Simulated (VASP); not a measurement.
# Al6NiPd5 (P4/mmm) in VASP: single point with r2SCAN

Aim: the single point of Al6NiPd5 with r2SCAN.

All numbers are computed with VASP 6.6.1; they aren't measurements. Logs are shortened: lines on timing, memory, paths and dates and some standing lists are left out, and cuts for length are marked.

## (1) The cell of the first run

Symmetry: P4/mmm, No. 123, tetragonal system. The conventional cell has a = 4.297 Å, b = 4.297 Å, c = 9.215 Å, α = 90.00°, β = 90.00°, γ = 90.00°. Al (site symmetry 2mm) has 2 Ni at 2.60 Å and 6 Pd at 2.60 to 2.68 Å and 6 Al at 2.93 to 3.14 Å within 3.4 Å. Within 3.5 Å of Al (site symmetry mmm) lie 8 Pd at 2.65 to 2.67 Å and 6 Al at 3.04 to 3.14 Å. Within 3.4 Å of Ni (site symmetry 4/mmm) lie 8 Al at 2.60 Å and 6 Pd at 3.02 to 3.04 Å. Within 3.5 Å of Pd (site symmetry 4mm) lie 8 Al at 2.65 to 2.67 Å and 1 Ni at 3.02 Å and 5 Pd at 3.04 to 3.18 Å. Within 3.5 Å of Pd (site symmetry 4mm) lie 8 Al at 2.65 to 2.68 Å and 6 Pd at 3.04 to 3.09 Å. Pd (site symmetry 4/mmm) has 8 Al at 2.60 Å and 4 Ni at 3.04 Å and 2 Pd at 3.06 Å within 3.4 Å.

## (2) Single point, r2SCAN

POSCAR reads:

```
Al6NiPd5
1.0
    4.2973147030      0.0000000000      0.0000000000
    0.0000000000      4.2973147030      0.0000000000
    0.0000000000      0.0000000000      9.2150195591
Al Ni Pd
6 1 5
Direct
    0.0000000000      0.5000000000      0.6592264078
    0.0000000000      0.5000000000      0.0000000000
    0.0000000000      0.5000000000      0.3407735922
    0.5000000000      0.0000000000      0.6592264078
    0.5000000000      0.0000000000      0.0000000000
    0.5000000000      0.0000000000      0.3407735922
    0.0000000000      0.0000000000      0.5000000000
    0.0000000000      0.0000000000      0.8276779425
    0.0000000000      0.0000000000      0.1723220575
    0.5000000000      0.5000000000      0.8323599580
    0.5000000000      0.5000000000      0.1676400420
    0.5000000000      0.5000000000      0.5000000000
```

INCAR.step1 reads:

```
PREC = Accurate
ENCUT = 520
ISMEAR = 0
SIGMA = 0.1
LREAL = False
LASPH = True
NELM = 80
NBANDS = 51
GGA = PE
ALGO = Normal
EDIFF = 1E-4
LWAVE = True
LCHARG = False
KPAR = 4
```

INCAR.step2 reads:

```
PREC = Accurate
ENCUT = 520
EDIFF = 1E-7
ISMEAR = 0
SIGMA = 0.1
LREAL = False
LASPH = True
NELM = 80
ALGO = Normal
ISIF = 2
LWAVE = False
LCHARG = False
METAGGA = R2SCAN
LMIXTAU = True
NBANDS = 51
ISTART = 1
KPAR = 4
```

KPOINTS reads:

```
Automatic mesh
0
Gamma
  10 10 4
```

Potentials or basis: VASP PAW PBE potentials, release 64 (Al, Ni, Pd).

On the command line:

```bash
$ cat potpaw_PBE.64/Al/POTCAR potpaw_PBE.64/Ni/POTCAR potpaw_PBE.64/Pd/POTCAR > POTCAR
$ cp INCAR.step1 INCAR
$ mpirun -np 4 vasp_std > vasp.out
$ cp INCAR.step2 INCAR
$ mpirun -np 4 vasp_std > vasp.out
```

OUTCAR:

```text
PREC = Accurate
   ENCUT = 520
   EDIFF = 1E-7
   ISMEAR = 0
   LREAL = False
   LASPH = True
   NELM = 80
   ISIF = 2
   METAGGA = R2SCAN
   ISTART = 1

 ion  position               nearest neighbor table
   1  0.000  0.500  0.659-   7 2.60  12 2.60   7 2.60  12 2.60   8 2.65   8 2.65  10 2.68  10 2.68
                             3 2.93   4 3.04   4 3.04   4 3.04   4 3.04   2 3.14
   2  0.000  0.500  0.000-  10 2.65  11 2.65  10 2.65  11 2.65   8 2.67   9 2.67   8 2.67   9 2.67
                             5 3.04   5 3.04   5 3.04   5 3.04   1 3.14   3 3.14
   3  0.000  0.500  0.341-   7 2.60  12 2.60   7 2.60  12 2.60   9 2.65   9 2.65  11 2.68  11 2.68
                             1 2.93   6 3.04   6 3.04   6 3.04   6 3.04   2 3.14
   4  0.500  0.000  0.659-   7 2.60  12 2.60  12 2.60   7 2.60   8 2.65   8 2.65  10 2.68  10 2.68
                             6 2.93   1 3.04   1 3.04   1 3.04   1 3.04   5 3.14
   5  0.500  0.000  0.000-  10 2.65  11 2.65  10 2.65  11 2.65   8 2.67   9 2.67   8 2.67   9 2.67
                             2 3.04   2 3.04   2 3.04   2 3.04   6 3.14   4 3.14
   6  0.500  0.000  0.341-   7 2.60  12 2.60  12 2.60   7 2.60   9 2.65   9 2.65  11 2.68  11 2.68
                             4 2.93   3 3.04   3 3.04   3 3.04   3 3.04   5 3.14
   7  0.000  0.000  0.500-   1 2.60   3 2.60   4 2.60   6 2.60   1 2.60   3 2.60   4 2.60   6 2.60
                             8 3.02   9 3.02  12 3.04  12 3.04  12 3.04  12 3.04
   8  0.000  0.000  0.828-   1 2.65   4 2.65   1 2.65   4 2.65   2 2.67   2 2.67   5 2.67   5 2.67
                             7 3.02  10 3.04  10 3.04  10 3.04  10 3.04   9 3.18
   9  0.000  0.000  0.172-   3 2.65   6 2.65   3 2.65   6 2.65   2 2.67   5 2.67   5 2.67   2 2.67
                             7 3.02  11 3.04  11 3.04  11 3.04  11 3.04   8 3.18
  10  0.500  0.500  0.832-   2 2.65   5 2.65   5 2.65   2 2.65   4 2.68   4 2.68   1 2.68   1 2.68
                             8 3.04   8 3.04   8 3.04   8 3.04  12 3.06  11 3.09
  11  0.500  0.500  0.168-   2 2.65   5 2.65   5 2.65   2 2.65   3 2.68   6 2.68   6 2.68   3 2.68
                             9 3.04   9 3.04   9 3.04   9 3.04  12 3.06  10 3.09
  12  0.500  0.500  0.500-   1 2.60   3 2.60   4 2.60   6 2.60   4 2.60   6 2.60   1 2.60   3 2.60
                             7 3.04   7 3.04   7 3.04   7 3.04  11 3.06  10 3.06

  LATTYP: Found a simple tetragonal cell.
 ALAT       =     4.2973147030
 C/A-ratio  =     2.1443669352

  Lattice vectors:

 A1 = (   4.2973147030,   0.0000000000,   0.0000000000)
 A2 = (   0.0000000000,   4.2973147030,   0.0000000000)
 A3 = (   0.0000000000,   0.0000000000,   9.2150195591)

Analysis of symmetry for initial positions (statically):
=====================================================================
 Subroutine PRICEL returns:
 Original cell was already a primitive cell.

 Routine SETGRP: Setting up the symmetry group for a
 simple tetragonal supercell.

 Subroutine GETGRP returns: Found 16 space group operations
 (whereof 16 operations were pure point group operations)
 out of a pool of 16 trial point group operations.

The static configuration has the point symmetry D_4h.

Analysis of symmetry for dynamics (positions and initial velocities):
=====================================================================
 Subroutine PRICEL returns:
 Original cell was already a primitive cell.

 Routine SETGRP: Setting up the symmetry group for a
 simple tetragonal supercell.

 Subroutine GETGRP returns: Found 16 space group operations
 (whereof 16 operations were pure point group operations)
 out of a pool of 16 trial point group operations.

The dynamic configuration has the point symmetry D_4h.

 Subroutine INISYM returns: Found 16 space group operations
 (whereof 16 operations are pure point group operations),
 and found     1 'primitive' translations

----------------------------------------------------------------------------------------

                                     Primitive cell

  volume of cell :     170.1730

  direct lattice vectors                    reciprocal lattice vectors
     4.297314703  0.000000000  0.000000000     0.232703460  0.000000000  0.000000000
     0.000000000  4.297314703  0.000000000     0.000000000  0.232703460  0.000000000
     0.000000000  0.000000000  9.215019559     0.000000000  0.000000000  0.108518489

  length of vectors
     4.297314703  4.297314703  9.215019559     0.232703460  0.232703460  0.108518489

  position of ions in fractional coordinates (direct lattice)
     0.000000000  0.500000000  0.659226408
     0.000000000  0.500000000  0.000000000
     0.000000000  0.500000000  0.340773592
     0.500000000  0.000000000  0.659226408
     0.500000000  0.000000000  0.000000000
     0.500000000  0.000000000  0.340773592
     0.000000000  0.000000000  0.500000000
     0.000000000  0.000000000  0.827677943
     0.000000000  0.000000000  0.172322057
     0.500000000  0.500000000  0.832359958
     0.500000000  0.500000000  0.167640042
     0.500000000  0.500000000  0.500000000

  ion indices of the primitive-cell ions
   primitive index   ion index
                 1           1
                 2           2
                 3           3
                 4           4
                 5           5
                 6           6
                 7           7
                 8           8
                 9           9
                10          10
                11          11
                12          12

----------------------------------------------------------------------------------------

 KPOINTS: Automatic mesh

Automatic generation of k-mesh.
 Grid dimensions read from file:
 generate k-points for:   10   10    4

 Generating k-lattice:

  Cartesian coordinates                     Fractional coordinates (reciprocal lattice)
     0.023270346  0.000000000  0.000000000     0.100000000  0.000000000  0.000000000
     0.000000000  0.023270346  0.000000000     0.000000000  0.100000000  0.000000000
     0.000000000  0.000000000  0.027129622     0.000000000  0.000000000  0.250000000

  Length of vectors
     0.023270346  0.023270346  0.027129622

  Shift w.r.t. Gamma in fractional coordinates (k-lattice)
     0.000000000  0.000000000  0.000000000

 Subroutine IBZKPT returns following result:
 ===========================================

 Found     63 irreducible k-points:

 Following reciprocal coordinates:
            Coordinates               Weight
  0.000000  0.000000  0.000000      1.000000
  0.100000  0.000000  0.000000      4.000000
  0.200000  0.000000  0.000000      4.000000
  0.300000  0.000000  0.000000      4.000000
  0.400000  0.000000  0.000000      4.000000
  0.500000  0.000000  0.000000      2.000000
[... 16 lines left out ...]
  0.100000  0.000000  0.250000      8.000000
  0.200000  0.000000  0.250000      8.000000
 [... further k-points ...]
   k-points           NKPTS =     63   k-points in BZ     NKDIM =     63   number of bands    NBANDS=     51
   number of dos      NEDOS =    301   number of ions     NIONS =     12
   total plane-waves  NPLWV =  71680
   dimension x,y,z NGX =    32 NGY =   32 NGZ =   70
   dimension x,y,z NGXF=    64 NGYF=   64 NGZF=  140
   ions per type =               6   1   5
   NGX,Y,Z   is equivalent  to a cutoff of  12.38, 12.38, 12.63 a.u.
   NGXF,Y,Z  is equivalent  to a cutoff of  24.76, 24.76, 25.26 a.u.
 SYSTEM =  unknown system
   PREC   = accura    normal or accurate (medium, high low for compatibility)
   ISTART =      1    job   : 0-new  1-cont  2-samecut
   ICHARG =      0    charge: 1-file 2-atom 10-const
   ISPIN  =      1    spin polarized calculation?
   LNONCOLLINEAR =      F non collinear calculations
   LSORBIT =      F    spin-orbit coupling
   LASPH  =      T    aspherical Exc in radial PAW
   ENCUT  =  520.0 eV  38.22 Ry    6.18 a.u.   7.99  7.99 17.13*2*pi/ulx,y,z
   NELM   =     80;   NELMIN=  2; NELMDL=  0     # of ELM steps
   EDIFF  = 0.1E-06   stopping-criterion for ELM
   LREAL  =      F    real-space projection
   EDIFFG = 0.1E-05   stopping-criterion for IOM
   NSW    =      0    number of steps for IOM
   IBRION =     -1    ionic relax: 0-MD 1-quasi-New 2-CG
   NFREE  =      0    steps in history (QN), initial steepest desc. (CG)
   ISIF   =      2    stress and relaxation
   ISYM   =      2    0-nonsym 1-usesym 2-fastsym
   POTIM  = 0.5000    time-step for ionic-motion
   TEBEG  =    0.0;   TEEND  =   0.0 temperature during run
   PSTRESS=    0.0 pullay stress
   NELECT =      78.0000    total number of electrons
   NUPDOWN=      -1.0000    fix difference up-down
   EMIN   =  10.00;   EMAX   =-10.00  energy-range for DOS
   EFERMI =   0.00;   METHOD = LEGACY
   ISMEAR =     0;   SIGMA  =   0.10  broadening in eV -4-tet -1-fermi 0-gaus
   EFERMI_NEDOS =   21; number of points for ismear=-14 and -15
   IALGO  =     38    algorithm
   IMIX   =      4    mixing-type and parameters
     AMIX     =   0.40;   BMIX     =  1.00
     AMIX_MAG =   1.60;   BMIX_MAG =  1.00
  volume/ion in A,a.u.               =      14.18        95.70
  Fermi-wavevector in a.u.,A,eV,Ry     =   1.262243  2.385293 21.677570  1.593256
  Thomas-Fermi vector in A             =   2.395661
   LORBIT       =      0    0 simple, 1 ext, 2 COOP (PROOUT), +10 PAW based schemes
   METAGGA = R2SCAN    functional components
   LHFCALC =     F    Hartree Fock is set to
   AEXX    =    0.0000 exact exchange contribution
   IVDW    =     0    specifies the selected vdW correction
   LEPSILON=     F    determine dielectric tensor
   LRPA    =     F    only Hartree local field effects (RPA)
 non-spin polarized calculation
 Gauss-broadening in eV      SIGMA  =   0.10
  energy-cutoff  :      520.00
  volume of cell :      170.17
 maximum number of plane-waves:      4632
 NGX is ok and might be reduce to    32
   NGX = 15   NGY = 15   NGZ = 35

 number of electron      77.9999958 magnetization

 Free energy of the ion-electron system (eV)
  ---------------------------------------------------
  ext. energy  EPLUGINS =         0.00000000
  ---------------------------------------------------
  free energy    TOTEN  =      -177.24647697 eV

  energy without entropy =     -177.22203686  energy(sigma->0) =     -177.23425692

 E-fermi :  10.0583     XC(G=0): -12.9364

 val. band max:       10.0570386106   @ k =   0.3000   0.2000   0.0000
 cond. band min:      10.0605623229   @ k =   0.2000   0.2000   0.0000
 fundamental gap:      0.0035237122
 Fermi energy:        10.0583483606

 k-point     1 :       0.0000    0.0000    0.0000
  band No.  band energies     occupation
      1      -0.9639      2.00000
      2       0.8779      2.00000
      3       1.0251      2.00000
      4       2.9849      2.00000
      5       3.6261      2.00000
      6       4.0444      2.00000
[... 43 lines left out ...]
     50      15.0879      0.00000
     51      15.6471      0.00000

 k-point     2 :       0.1000    0.0000    0.0000
  band No.  band energies     occupation
      1      -0.8721      2.00000
      2       0.9536      2.00000
      3       1.1055      2.00000
      4       2.9960      2.00000
      5       3.6458      2.00000
      6       3.9238      2.00000
[... 43 lines left out ...]
     50      14.9320      0.00000
     51      15.5172      0.00000

 k-point     3 :       0.2000    0.0000    0.0000
  band No.  band energies     occupation
      1      -0.5994      2.00000
      2       1.1748      2.00000
      3       1.3397      2.00000
      4       2.9506      2.00000
      5       3.6427      2.00000
      6       3.6685      2.00000
[... 1123 lines left out ...]
     50      15.0281      0.00000
     51      15.4770      0.00000

 k-point    24 :       0.2000    0.0000    0.2500
  band No.  band energies     occupation
      1      -0.4790      2.00000
      2       0.4782      2.00000
      3       2.1795      2.00000
      4       3.0050      2.00000
      5       3.4190      2.00000
      6       3.8156      2.00000
[... 43 lines left out ...]
     50      14.6737      0.00000
     51      15.1441      0.00000

 [... further k-points ...]

------------------------ aborting loop because EDIFF is reached ----------------------------------------

  FORCE on cell =-STRESS in cart. coord.  units (eV):
  Direction    XX          YY          ZZ          XY          YZ          ZX
  --------------------------------------------------------------------------------------
  -------------------------------------------------------------------------------------
  Total       -4.3568286     -4.3568286     -4.3240276      0.0000000     -0.0000000     -0.0000000
  in kB      -41.0195111    -41.0195111    -40.7106901      0.0000000     -0.0000000     -0.0000000
  external PRESSURE =     -40.9165707 kB  Pullay stress =       0.0000000 kB

 VOLUME and BASIS-vectors are now :
 -----------------------------------------------------------------------------
  energy-cutoff  :      520.00
  volume of cell :      170.17
      direct lattice vectors                 reciprocal lattice vectors
     4.297314703  0.000000000  0.000000000     0.232703460  0.000000000  0.000000000
     0.000000000  4.297314703  0.000000000     0.000000000  0.232703460  0.000000000
     0.000000000  0.000000000  9.215019559     0.000000000  0.000000000  0.108518489

 POSITION                                       TOTAL-FORCE (eV/Angst)
 -----------------------------------------------------------------------------------
      0.00000      2.14866      6.07478         0.000000     -0.000000     -0.009791
      0.00000      2.14866      0.00000         0.000000      0.000000      0.000000
      0.00000      2.14866      3.14024        -0.000000      0.000000      0.009791
      2.14866      0.00000      6.07478         0.000000     -0.000000     -0.009791
      2.14866      0.00000      0.00000         0.000000      0.000000      0.000000
      2.14866      0.00000      3.14024         0.000000      0.000000      0.009791
      0.00000      0.00000      4.60751         0.000000      0.000000      0.000000
      0.00000      0.00000      7.62707        -0.000000      0.000000     -0.004783
      0.00000      0.00000      1.58795         0.000000     -0.000000      0.004783
      2.14866      2.14866      7.67021         0.000000     -0.000000      0.005679
      2.14866      2.14866      1.54481         0.000000      0.000000     -0.005679
      2.14866      2.14866      4.60751         0.000000      0.000000      0.000000
 -----------------------------------------------------------------------------------
    total drift:                                0.000000     -0.000000      0.000000

  FREE ENERGIE OF THE ION-ELECTRON SYSTEM (eV)
  ---------------------------------------------------
  free  energy   TOTEN  =      -177.2464769745 eV

  energy  without entropy=     -177.2220368623  energy(sigma->0) =     -177.23425692
```

It took 11 min on 4 MPI ranks of Intel Xeon Platinum 8375C at 2.90GHz (Ice Lake), shared host; peak memory 0.6 GiB.

What came out:

- Free energy: -177.2465 eV
- Pressure: -4.1 GPa
- Largest force: 0.010 eV/Å
- Band gap on the k mesh: zero (bands 39 and 40 overlap by 2.91 eV)

Forces in eV/Å, atoms in the order of the input:
```
Al   0.000  0.000 -0.010
Al   0.000  0.000  0.000
Al   0.000  0.000  0.010
Al   0.000  0.000 -0.010
Al   0.000  0.000  0.000
Al   0.000  0.000  0.010
Ni   0.000  0.000  0.000
Pd   0.000  0.000 -0.005
Pd   0.000  0.000  0.005
Pd   0.000  0.000  0.006
Pd   0.000  0.000 -0.006
Pd   0.000  0.000  0.000
```

Levels at points of the mesh, in eV from the Fermi level:
| k point | band 34 | band 35 | band 36 | band 37 | band 38 | band 39 | band 40 | band 41 | band 42 | band 43 |
| --- | --- | --- | --- | --- | --- | --- | --- | --- | --- | --- |
| (0.00, 0.00, 0.00) | -1.82 | -1.21 | -0.45 | -0.32 | 0.70 | 0.70 | 0.98 | 0.98 | 1.88 | 2.14 |
| (0.50, 0.00, 0.00) | -2.08 | -1.97 | -1.93 | 1.07 | 1.10 | 1.19 | 1.20 | 1.26 | 1.30 | 2.62 |
| (0.50, 0.50, 0.00) | -2.00 | -1.82 | -1.82 | -1.30 | -1.18 | -1.17 | -1.04 | -0.98 | -0.79 | 3.32 |
| (0.00, 0.00, 0.50) | -1.46 | -1.21 | -1.02 | -1.02 | -0.98 | 1.86 | 2.01 | 2.05 | 2.28 | 2.47 |
| (0.50, 0.00, 0.50) | -2.05 | -1.75 | -1.36 | -0.93 | -0.75 | 1.63 | 1.80 | 1.95 | 2.08 | 2.51 |
| (0.50, 0.50, 0.50) | -2.00 | -1.87 | -1.87 | -1.84 | -1.56 | -1.00 | -0.99 | -0.98 | -0.78 | 2.02 |

Caveat: the cell stands under tension; the PAW data sets were made with another functional, which shifts forces and pressure a little.
